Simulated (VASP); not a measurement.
# TlCl (Pm-3m) in VASP: further runs

TlCl is run at these levels: PBE; tasks: single point.

All numbers are computed with VASP 6.6.1; they aren't measurements. Logs are shortened: lines on timing, memory, paths and dates and some standing lists are left out, and cuts for length are marked.

## 1. The cell of the first run

The structure is cubic, space group Pm-3m (No. 221). Conventional cell: a = 3.956 Å, b = 3.956 Å, c = 3.956 Å, α = 90.00°, β = 90.00°, γ = 90.00°. Tl (site symmetry m-3m) has 8 Cl at 3.43 Å and 6 Tl at 3.96 Å within 4.5 Å. Within 4.5 Å of Cl (site symmetry m-3m) lie 8 Tl at 3.43 Å and 6 Cl at 3.96 Å.

## 2. Single point, PBE (I replaced by Cl, lengths x 0.922, strained)

Contents of INCAR:

```
ALGO = Normal
EDIFF = 1E-6
ENCUT = 500
GGA = PE
GGA_COMPAT = False
ISIF = 2
ISMEAR = 0
LASPH = True
LCHARG = False
LREAL = False
LWAVE = False
NBANDS = 17
NELM = 120
PREC = Accurate
SIGMA = 0.1
```

Contents of KPOINTS:

```
k-points
0
Gamma
  4 4 4
```

Contents of POSCAR:

```
TlCl
1.0
    3.9557570707      0.0000000000      0.0000000000
    0.0000000000      3.9557570707      0.0000000000
    0.0000000000      0.0000000000      3.9557570707
Tl Cl
1 1
Direct
    0.0000000000      0.0000000000      0.0000000000
    0.5000000000      0.5000000000      0.5000000000
```

Potentials or basis: VASP PAW PBE potentials, release 64 (Tl_d, Cl).

On the command line:

```
cat potpaw_PBE.64/Tl_d/POTCAR potpaw_PBE.64/Cl/POTCAR > POTCAR
mpirun -np 1 vasp_std > vasp.out
```

OUTCAR:

```text
EDIFF = 1E-6
   ENCUT = 500
   GGA = PE
   ISIF = 2
   ISMEAR = 0
   LASPH = True
   LREAL = False
   NELM = 120
   PREC = Accurate

 ion  position               nearest neighbor table
   1  0.000  0.000  0.000-
   2  0.500  0.500  0.500-

  LATTYP: Found a simple cubic cell.
 ALAT       =     3.9557570707

  Lattice vectors:

 A1 = (   3.9557570707,   0.0000000000,   0.0000000000)
 A2 = (   0.0000000000,   3.9557570707,   0.0000000000)
 A3 = (   0.0000000000,   0.0000000000,   3.9557570707)

Analysis of symmetry for initial positions (statically):
=====================================================================
 Subroutine PRICEL returns:
 Original cell was already a primitive cell.

 Routine SETGRP: Setting up the symmetry group for a
 simple cubic supercell.

 Subroutine GETGRP returns: Found 48 space group operations
 (whereof 48 operations were pure point group operations)
 out of a pool of 48 trial point group operations.

The static configuration has the point symmetry O_h .

Analysis of symmetry for dynamics (positions and initial velocities):
=====================================================================
 Subroutine PRICEL returns:
 Original cell was already a primitive cell.

 Routine SETGRP: Setting up the symmetry group for a
 simple cubic supercell.

 Subroutine GETGRP returns: Found 48 space group operations
 (whereof 48 operations were pure point group operations)
 out of a pool of 48 trial point group operations.

The dynamic configuration has the point symmetry O_h .

 Subroutine INISYM returns: Found 48 space group operations
 (whereof 48 operations are pure point group operations),
 and found     1 'primitive' translations

----------------------------------------------------------------------------------------

                                     Primitive cell

  volume of cell :      61.8997

  direct lattice vectors                    reciprocal lattice vectors
     3.955757071  0.000000000  0.000000000     0.252796110  0.000000000  0.000000000
     0.000000000  3.955757071  0.000000000     0.000000000  0.252796110  0.000000000
     0.000000000  0.000000000  3.955757071     0.000000000  0.000000000  0.252796110

  length of vectors
     3.955757071  3.955757071  3.955757071     0.252796110  0.252796110  0.252796110

  position of ions in fractional coordinates (direct lattice)
     0.000000000  0.000000000  0.000000000
     0.500000000  0.500000000  0.500000000

  ion indices of the primitive-cell ions
   primitive index   ion index
                 1           1
                 2           2

----------------------------------------------------------------------------------------

 KPOINTS: k-points

Automatic generation of k-mesh.
 Grid dimensions read from file:
 generate k-points for:    4    4    4

 Generating k-lattice:

  Cartesian coordinates                     Fractional coordinates (reciprocal lattice)
     0.063199028  0.000000000  0.000000000     0.250000000  0.000000000  0.000000000
     0.000000000  0.063199028  0.000000000     0.000000000  0.250000000  0.000000000
     0.000000000  0.000000000  0.063199028     0.000000000  0.000000000  0.250000000

  Length of vectors
     0.063199028  0.063199028  0.063199028

  Shift w.r.t. Gamma in fractional coordinates (k-lattice)
     0.000000000  0.000000000  0.000000000

 Subroutine IBZKPT returns following result:
 ===========================================

 Found     10 irreducible k-points:

 Following reciprocal coordinates:
            Coordinates               Weight
  0.000000  0.000000  0.000000      1.000000
  0.250000  0.000000  0.000000      6.000000
  0.500000  0.000000  0.000000      3.000000
  0.250000  0.250000  0.000000     12.000000
  0.500000  0.250000  0.000000     12.000000
  0.500000  0.500000  0.000000      3.000000
  0.250000  0.250000  0.250000      8.000000
  0.500000  0.250000  0.250000     12.000000
  0.500000  0.500000  0.250000      6.000000
  0.500000  0.500000  0.500000      1.000000
   k-points           NKPTS =     10   k-points in BZ     NKDIM =     10   number of bands    NBANDS=     17
   number of dos      NEDOS =    301   number of ions     NIONS =      2
   total plane-waves  NPLWV =  27000
   dimension x,y,z NGX =    30 NGY =   30 NGZ =   30
   dimension x,y,z NGXF=    60 NGYF=   60 NGZF=   60
   ions per type =               1   1
   NGX,Y,Z   is equivalent  to a cutoff of  12.61, 12.61, 12.61 a.u.
   NGXF,Y,Z  is equivalent  to a cutoff of  25.22, 25.22, 25.22 a.u.
 SYSTEM =  unknown system
   PREC   = accura    normal or accurate (medium, high low for compatibility)
   ISTART =      0    job   : 0-new  1-cont  2-samecut
   ICHARG =      2    charge: 1-file 2-atom 10-const
   ISPIN  =      1    spin polarized calculation?
   LNONCOLLINEAR =      F non collinear calculations
   LSORBIT =      F    spin-orbit coupling
   LASPH  =      T    aspherical Exc in radial PAW
   ENCUT  =  500.0 eV  36.75 Ry    6.06 a.u.   7.21  7.21  7.21*2*pi/ulx,y,z
   NELM   =    120;   NELMIN=  2; NELMDL= -5     # of ELM steps
   EDIFF  = 0.1E-05   stopping-criterion for ELM
   LREAL  =      F    real-space projection
   EDIFFG = 0.1E-04   stopping-criterion for IOM
   NSW    =      0    number of steps for IOM
   IBRION =     -1    ionic relax: 0-MD 1-quasi-New 2-CG
   NFREE  =      0    steps in history (QN), initial steepest desc. (CG)
   ISIF   =      2    stress and relaxation
   ISYM   =      2    0-nonsym 1-usesym 2-fastsym
   POTIM  = 0.5000    time-step for ionic-motion
   TEBEG  =    0.0;   TEEND  =   0.0 temperature during run
   PSTRESS=    0.0 pullay stress
   NELECT =      20.0000    total number of electrons
   NUPDOWN=      -1.0000    fix difference up-down
   EMIN   =  10.00;   EMAX   =-10.00  energy-range for DOS
   EFERMI =   0.00;   METHOD = LEGACY
   ISMEAR =     0;   SIGMA  =   0.10  broadening in eV -4-tet -1-fermi 0-gaus
   EFERMI_NEDOS =   21; number of points for ismear=-14 and -15
   IALGO  =     38    algorithm
   IMIX   =      4    mixing-type and parameters
     AMIX     =   0.40;   BMIX     =  1.00
     AMIX_MAG =   1.60;   BMIX_MAG =  1.00
  volume/ion in A,a.u.               =      30.95       208.86
  Fermi-wavevector in a.u.,A,eV,Ry     =   1.123368  2.122857 17.169936  1.261955
  Thomas-Fermi vector in A             =   2.260033
   LORBIT       =      0    0 simple, 1 ext, 2 COOP (PROOUT), +10 PAW based schemes
   GGA     = PE    functional components
   LHFCALC =     F    Hartree Fock is set to
   AEXX    =    0.0000 exact exchange contribution
   IVDW    =     0    specifies the selected vdW correction
   LEPSILON=     F    determine dielectric tensor
   LRPA    =     F    only Hartree local field effects (RPA)
 non-spin polarized calculation
 Gauss-broadening in eV      SIGMA  =   0.10
  energy-cutoff  :      500.00
  volume of cell :       61.90
 maximum number of plane-waves:      1596
 NGX is ok and might be reduce to    30
   NGX = 15   NGY = 15   NGZ = 15

 number of electron      19.9999997 magnetization

 Free energy of the ion-electron system (eV)
  ---------------------------------------------------
  ext. energy  EPLUGINS =         0.00000000
  ---------------------------------------------------
  free energy    TOTEN  =        -6.00386186 eV

  energy without entropy =       -6.00386186  energy(sigma->0) =       -6.00386186

 E-fermi :   2.1848     XC(G=0):  -8.6862

 val. band max:        1.7297078024   @ k =   0.5000   0.0000   0.0000
 cond. band min:       4.0210999980   @ k =   0.5000   0.0000   0.0000
 fundamental gap:      2.2913921956
 Fermi energy:         2.1847632570

 k-point     1 :       0.0000    0.0000    0.0000
  band No.  band energies     occupation
      1     -11.5067      2.00000
      2      -8.0573      2.00000
      3      -8.0573      2.00000
      4      -7.8698      2.00000
      5      -7.8698      2.00000
      6      -7.8698      2.00000
[... 9 lines left out ...]
     16      13.3208      0.00000
     17      15.8611      0.00000

 k-point     2 :       0.2500    0.0000    0.0000
  band No.  band energies     occupation
      1     -11.4169      2.00000
      2      -8.0524      2.00000
      3      -7.9897      2.00000
      4      -7.8985      2.00000
      5      -7.8985      2.00000
      6      -7.8672      2.00000
[... 9 lines left out ...]
     16      14.7684      0.00000
     17      15.6349      0.00000

 k-point     3 :       0.5000    0.0000    0.0000
  band No.  band energies     occupation
      1     -11.3224      2.00000
      2      -8.0475      2.00000
      3      -7.9267      2.00000
      4      -7.9267      2.00000
      5      -7.9248      2.00000
      6      -7.8645      2.00000
[... 9 lines left out ...]
     16      14.9358      0.00000
     17      15.9155      0.00000

 k-point     4 :       0.2500    0.2500    0.0000
  band No.  band energies     occupation
      1     -11.3500      2.00000
      2      -8.0184      2.00000
      3      -7.9467      2.00000
      4      -7.9065      2.00000
      5      -7.8960      2.00000
      6      -7.8912      2.00000
[... 9 lines left out ...]
     16      13.6061      0.00000
     17      14.0101      0.00000

 k-point     5 :       0.5000    0.2500    0.0000
  band No.  band energies     occupation
      1     -11.2812      2.00000
      2      -8.0060      2.00000
      3      -7.9197      2.00000
      4      -7.9120      2.00000
      5      -7.8887      2.00000
      6      -7.8835      2.00000
[... 9 lines left out ...]
     16      14.0288      0.00000
     17      14.6193      0.00000

 k-point     6 :       0.5000    0.5000    0.0000
  band No.  band energies     occupation
      1     -11.2394      2.00000
      2      -7.9832      2.00000
      3      -7.9126      2.00000
      4      -7.9126      2.00000
      5      -7.8938      2.00000
      6      -7.8246      2.00000
[... 9 lines left out ...]
     16      13.1756      0.00000
     17      13.1756      0.00000

 k-point     7 :       0.2500    0.2500    0.2500
  band No.  band energies     occupation
      1     -11.2890      2.00000
      2      -7.9445      2.00000
      3      -7.9445      2.00000
      4      -7.9245      2.00000
      5      -7.9245      2.00000
      6      -7.8881      2.00000
[... 9 lines left out ...]
     16      13.6835      0.00000
     17      16.0108      0.00000

 k-point     8 :       0.5000    0.2500    0.2500
  band No.  band energies     occupation
      1     -11.2261      2.00000
      2      -7.9606      2.00000
      3      -7.9388      2.00000
      4      -7.9226      2.00000
      5      -7.9035      2.00000
      6      -7.8679      2.00000
[... 9 lines left out ...]
     16      13.3736      0.00000
     17      17.0099      0.00000

 k-point     9 :       0.5000    0.5000    0.2500
  band No.  band energies     occupation
      1     -11.1694      2.00000
      2      -7.9546      2.00000
      3      -7.9546      2.00000
      4      -7.9427      2.00000
      5      -7.9024      2.00000
      6      -7.8231      2.00000
[... 9 lines left out ...]
     16      13.6224      0.00000
     17      17.0727      0.00000

 k-point    10 :       0.5000    0.5000    0.5000
  band No.  band energies     occupation
      1     -11.0959      2.00000
      2      -7.9956      2.00000
      3      -7.9956      2.00000
      4      -7.9956      2.00000
      5      -7.8216      2.00000
      6      -7.8216      2.00000
[... 9 lines left out ...]
     16      14.0869      0.00000
     17      18.0359      0.00000

------------------------ aborting loop because EDIFF is reached ----------------------------------------

  FORCE on cell =-STRESS in cart. coord.  units (eV):
  Direction    XX          YY          ZZ          XY          YZ          ZX
  --------------------------------------------------------------------------------------
  -------------------------------------------------------------------------------------
  Total       -0.3313964     -0.3313964     -0.3313964     -0.0000000     -0.0000000      0.0000000
  in kB       -8.5776734     -8.5776734     -8.5776734     -0.0000000     -0.0000000      0.0000000
  external PRESSURE =      -8.5776734 kB  Pullay stress =       0.0000000 kB

 VOLUME and BASIS-vectors are now :
 -----------------------------------------------------------------------------
  energy-cutoff  :      500.00
  volume of cell :       61.90
      direct lattice vectors                 reciprocal lattice vectors
     3.955757071  0.000000000  0.000000000     0.252796110  0.000000000  0.000000000
     0.000000000  3.955757071  0.000000000     0.000000000  0.252796110  0.000000000
     0.000000000  0.000000000  3.955757071     0.000000000  0.000000000  0.252796110

 POSITION                                       TOTAL-FORCE (eV/Angst)
 -----------------------------------------------------------------------------------
      0.00000      0.00000      0.00000         0.000000      0.000000      0.000000
      1.97788      1.97788      1.97788         0.000000      0.000000      0.000000
 -----------------------------------------------------------------------------------
    total drift:                                0.000000      0.000000     -0.000000

  FREE ENERGIE OF THE ION-ELECTRON SYSTEM (eV)
  ---------------------------------------------------
  free  energy   TOTEN  =        -6.0038618633 eV

  energy  without entropy=       -6.0038618633  energy(sigma->0) =       -6.00386186
```

Wall time 29 s (1 thread of Intel Xeon 8259CL, shared host); peak memory 0.17 GiB.

Results:

| Property | Result |
| --- | --- |
| Free energy | -6.0039 eV |
| Pressure | -0.9 GPa |
| Band gap on the k mesh | 2.29 eV |

Levels at points of the mesh, in eV from the valence-band top:
| k point | band 7 | band 8 | band 9 | band 10 | band 11 | band 12 | band 13 | band 14 |
| --- | --- | --- | --- | --- | --- | --- | --- | --- |
| (0.00, 0.00, 0.00) | -4.35 | -1.11 | -1.11 | -1.11 | 7.46 | 7.46 | 7.46 | 8.05 |
| (0.50, 0.00, 0.00) | -4.93 | -0.76 | -0.76 | 0.00 | 2.29 | 6.52 | 6.52 | 9.11 |
| (0.50, 0.50, 0.00) | -3.26 | -2.37 | -2.37 | -0.71 | 4.80 | 4.80 | 8.06 | 8.45 |
| (0.50, 0.50, 0.50) | -2.28 | -1.57 | -1.57 | -1.57 | 2.86 | 2.86 | 2.86 | 12.36 |

Caveat: the cell differs from its parent crystal (I replaced by Cl, lengths x 0.922, strained); spin-orbit coupling is left out, which moves the levels of the heavy elements. A k mesh can miss the band edges.

## 3. Single point, PBE (I replaced by Cl, lengths x 0.922, strained)

Contents of INCAR:

```
SYSTEM = TlCl
PREC = Accurate
ENCUT = 500
EDIFF = 1E-6
ISMEAR = 0
SIGMA = 0.02
LREAL = .FALSE.
LASPH = .TRUE.
NELM = 120
ALGO = Normal
ISIF = 2
LWAVE = .FALSE.
LCHARG = .FALSE.
GGA = PE
NBANDS = 17
GGA_COMPAT = .FALSE.
```

Contents of KPOINTS:

```
Automatic mesh
0
G
  8 8 8
  0 0 0
```

POSCAR is that of step 2.

Potentials or basis: VASP PAW PBE potentials, release 64 (Tl_d, Cl).

On the command line:

```
cat potpaw_PBE.64/Tl_d/POTCAR potpaw_PBE.64/Cl/POTCAR > POTCAR
mpirun -np 1 vasp_std > vasp.out
```

Run time: 52 s. Hardware: 1 thread of Intel Xeon 8259CL, shared host; peak memory 0.18 GiB.

Results (log left out):

```
Free energy            : -6.0085 eV
Pressure               : -0.9 GPa
Band gap on the k mesh : 2.30 eV
```

Levels at points of the mesh, in eV from the valence-band top:
| k point | band 8 | band 9 | band 10 | band 11 | band 12 | band 13 |
| --- | --- | --- | --- | --- | --- | --- |
| (0.00, 0.00, 0.00) | -1.12 | -1.12 | -1.12 | 7.47 | 7.47 | 7.47 |
| (0.50, 0.00, 0.00) | -0.77 | -0.77 | 0.00 | 2.30 | 6.52 | 6.52 |
| (0.50, 0.50, 0.00) | -2.37 | -2.37 | -0.71 | 4.80 | 4.80 | 8.07 |
| (0.50, 0.50, 0.50) | -1.57 | -1.57 | -1.57 | 2.86 | 2.86 | 2.86 |

Caveat: the cell differs from its parent crystal (I replaced by Cl, lengths x 0.922, strained); spin-orbit coupling is left out, which moves the levels of the heavy elements.
